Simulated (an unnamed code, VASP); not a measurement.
# One calculation of GaOs4, two programs

```
Ga Os
1.0
     4.17431    0.00000    0.00000
    -2.08716    3.61506    0.00000
     0.00000    0.00000    7.49352
Ga Os
1 4
Direct
  0.00000 0.00000 0.50000
  0.33333 0.66667 0.00000
  0.66667 0.33333 0.00000
  0.00000 0.00000 0.82512
  0.00000 0.00000 0.17488
```

Alike in both runs: functional PBE; k mesh 4 × 4 × 3; occupations gaussian, width 0.2 eV; no spin polarisation.

The unnamed code relaxed the structure, and its values are those at the end. VASP's run is a single point on that final structure, the one shown.

```csv
,VASP,unnamed code
version,VASP 6.6.1,unnamed code
potentials or method,"VASP PAW PBE potentials, release 64 (Ga_d, Os)","scalar-relativistic, plane waves, PAW"
plane-wave cutoff (eV),520,420
valence electrons in the cell,45,77
```

VASP gave:

```
gap on the k mesh at the Fermi level (eV) : none
pressure (GPa)                            : -0.1
rms of the force components (eV/Å)        : 0.009
```

Problem. Estimate the unnamed code's values.

Solution. gap on the k mesh at the Fermi level (eV): none; pressure (GPa): 0.0; rms of the force components (eV/Å): 0.001.

A gap of «none» marks a metal or a gap that the smearing closes. VASP's potentials hold 45 valence electrons a cell and the unnamed code's 77, so a difference there can come from the potentials and not from the codes.

The k mesh is coarse, so the values compare programs but aren't converged. Spin-orbit coupling is off throughout.

Cost of the runs:

|  | unnamed code | VASP |
| --- | --- | --- |
| wall time | 44 s | not given |
| run on | 1 thread | 1 core |
| processor | Intel Xeon at 2.7 GHz | AMD EPYC 9R45 (Zen 5) |
| launch command | `dft run input.yaml --threads 1 --pin off --max-ram 2560MiB --backend cpu --events-out ev --progress --plain --runs-dir out` | `mpirun -np 1 vasp_std > vasp.out` |

Each time is that of a single run on a host shared with other jobs, which can slow it. The unnamed code's time covers its whole relaxation, of 14 steps. The unnamed code was a development build. These times show the scale of the cost.
